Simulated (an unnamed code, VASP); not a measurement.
C4N: VASP beside the unnamed code

The input INCAR:

```
  ALGO = Normal
  EDIFF = 1E-7
  EDIFFG = -0.04
  ENCUT = 1330
  GGA = PE
  GGA_COMPAT = False
  IBRION = 2
  ISIF = 3
  ISMEAR = 0
  LASPH = True
  LCHARG = False
  LREAL = False
  LWAVE = False
  NELM = 120
  NELMIN = 4
  NSW = 90
  PREC = Accurate
  SIGMA = 0.1
```

KPOINTS

```
k-points
0
Gamma
  6 6 2
```

The input POSCAR:

```
C4N
1.0
    2.7048096600      0.0000000000      0.0000000000
   -1.3524048300      2.3424338800      0.0000000000
    0.0000000000      0.0000000000      8.6972651000
C N
4 1
Direct
    0.3333333300      0.6666666700      0.8658552800
    0.3333333300      0.6666666700      0.3767953500
    0.6666666700      0.3333333300      0.1341447200
    0.6666666700      0.3333333300      0.6232046500
    0.0000000000      0.0000000000      0.0000000000
```

Input for the unnamed code:

```yaml
crystal:
  lattice:
    - [2.70480966, 0.0, 0.0]
    - [-1.35240483, 2.34243388, 0.0]
    - [0.0, 0.0, 8.6972651]
  atoms:
    - { symbol: C, position: [0.33333333, 0.66666667, 0.86585528] }
    - { symbol: C, position: [0.33333333, 0.66666667, 0.37679535] }
    - { symbol: C, position: [0.66666667, 0.33333333, 0.13414472] }
    - { symbol: C, position: [0.66666667, 0.33333333, 0.62320465] }
    - { symbol: "N", position: [0.0, 0.0, 0.0] }
basis:
  ecutwfc: 420
kpoints:
  mp_grid: { grid: [6, 6, 2] }
hamiltonian:
  xc: pbe
scf:
  occupations: { method: gaussian, width: 0.1 }
  lower_state_search: "off"
output:
  forces: true
  stress: true
  eigenvalues: true
relax:
  adjacent_minimum: "off"
  f_tol: 0.04
  max_steps: 70
  cell: { stress_tol: 0.4 }
```

Change from the starting cell: species swapped into the Co4H type (P-3m1, No. 164).

Alike in both runs: task relaxation of cell and atoms; functional PBE; k mesh 6 × 6 × 2; occupations gaussian, width 0.1 eV; no spin polarisation.

```csv
,VASP,unnamed code
version,VASP 6.6.1,unnamed code
potentials or method,"VASP PAW PBE potentials, release 64 (C_h, N_h)","scalar-relativistic, plane waves, PAW"
plane-wave cutoff (eV),1330,420
valence electrons in the cell,21,21
```

VASP gave:

| Quantity | Value |
| --- | --- |
| gap on the k mesh at the Fermi level, each at its own relaxed structure (eV) | none |
| relaxed volume (Å³/atom) | 10.80 |
| relaxed length of the cell vector where the two differ most in proportion (Å) | 10.522 |

Task: Which values does the unnamed code return?

Result: gap on the k mesh at the Fermi level, each at its own relaxed structure (eV): none; relaxed volume (Å³/atom): 10.89; relaxed length of the cell vector where the two differ most in proportion (Å): 10.611.

A gap of «none» marks a metal or a gap that the smearing closes.

The k mesh is coarse, so the values compare programs but aren't converged.

Cost of the runs:

|  | VASP | unnamed code |
| --- | --- | --- |
| wall time | not given | 22 s |
| run on | 1 core | 1 thread |
| processor | Intel Xeon Platinum 8488C (Sapphire Rapids) | Intel Xeon Platinum 8488C (Sapphire Rapids) |
| launch command | `mpirun -np 1 vasp_std > vasp.out` | `dft run input.yaml --threads 1 --pin off --max-ram 2560MiB --backend cpu --events-out ev --progress --plain --runs-dir out` |

Each time is that of a single run on a host shared with other jobs, which can slow it. The unnamed code's time covers its whole relaxation, of 30 steps. The unnamed code was a development build. These times show the scale of the cost.
